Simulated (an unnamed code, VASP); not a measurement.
One calculation of Ca2AlO2, two programs

```
CELL_PARAMETERS angstrom
4.10998 0.00000 0.00000
0.00000 4.10998 0.00000
0.00000 0.00000 5.45218
ATOMIC_POSITIONS crystal
Ca 0.00000 0.50000 0.50000
Ca 0.50000 0.00000 0.50000
Al 0.00000 0.00000 0.00000
O 0.50000 0.50000 0.27084
O 0.50000 0.50000 0.72916
```

Change from the starting cell: species swapped into the CeMg2Si2 type (P4/mmm, No. 123).

Alike in both runs: functional PBE; k mesh 10 × 10 × 8; occupations gaussian, width 0.1 eV; no spin polarisation.

The unnamed code relaxed the structure, and its values are those at the end. VASP's run is a single point on that final structure, the one shown.

```csv
,VASP,unnamed code
version,VASP 6.6.1,unnamed code
potentials or method,"VASP PAW PBE potentials, release 64 (Ca_sv, Al, O)","scalar-relativistic, plane waves, PAW"
plane-wave cutoff (eV),520,420
valence electrons in the cell,35,35
```

```tsv
	VASP	unnamed code	unnamed code less VASP
gap on the k mesh at the Fermi level (eV)	none	none	-
pressure (GPa)	0.3	0.0	-0.25
rms of the force components (eV/Å)	0.016	0.000	-0.0158
```

A gap of «none» marks a metal or a gap that the smearing closes. With one functional, cell and mesh, what is left measures potentials, basis and numerics.

Cost of the runs:

- unnamed code: 72 s of wall time on 1 thread of an Arm Neoverse V1, started by `dft run input.yaml --threads 1 --pin off --max-ram 2560MiB --backend cpu --events-out ev --progress --plain --runs-dir out`.

Each run was timed once on a host shared with other jobs, which can slow it. The unnamed code's time covers its whole relaxation, of 5 steps. The unnamed code was a development build. These times show the scale of the cost.
